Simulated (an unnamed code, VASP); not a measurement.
# One calculation of BeTe, two programs

```
CELL_PARAMETERS angstrom
-2.83131 0.00000 -2.83131
-2.83131 -2.83131 0.00000
-5.66263 2.83131 2.83131
ATOMIC_POSITIONS crystal
Be 0.87500 0.87500 0.37500
Be 0.37500 0.37500 0.87500
Te 0.00000 0.00000 0.00000
Te 0.50000 0.50000 0.50000
```

Alike in both runs: task single point; functional PBE; k mesh 6 × 6 × 6; occupations gaussian, width 0.1 eV; no spin polarisation.

|  | VASP | unnamed code |
| --- | --- | --- |
| version | VASP 6.6.1 | unnamed code |
| potentials or method | VASP PAW PBE potentials, release 64 (Be, Te), cutoff 520 eV | scalar-relativistic, plane waves, PAW |
| valence electrons in the cell | 16 | 36 |

|  | VASP | unnamed code | unnamed code less VASP |
| --- | --- | --- | --- |
| gap on the k mesh at the Fermi level (eV) | 2.01 | 2.03 | +0.014 |
| least direct gap on the mesh (eV) | 3.03 | 3.04 | +0.011 |
| pressure (GPa) | 0.2 | 0.1 | -0.14 |

With one functional, cell and mesh, what is left measures potentials, basis and numerics. VASP's potentials hold 16 valence electrons a cell and the unnamed code's 36, so a difference there can come from the potentials and not from the codes.

Neither program's run includes spin-orbit coupling.

Cost of the runs:

|  | VASP | unnamed code |
| --- | --- | --- |
| wall time | not given | 5.6 s |
| run on | 1 core | 1 thread |
| processor | Intel Xeon 6975P-C (Granite Rapids) | Arm Neoverse V2 |
| launch command | `mpirun -np 1 vasp_std > vasp.out` | `dft run input.yaml --threads 1 --pin off --max-ram 2560MiB --backend cpu --events-out ev --progress --plain --runs-dir out` |

Each time is that of a single run on a host shared with other jobs, which can slow it. A run may also have computed things that aren't shown. The unnamed code was a development build.
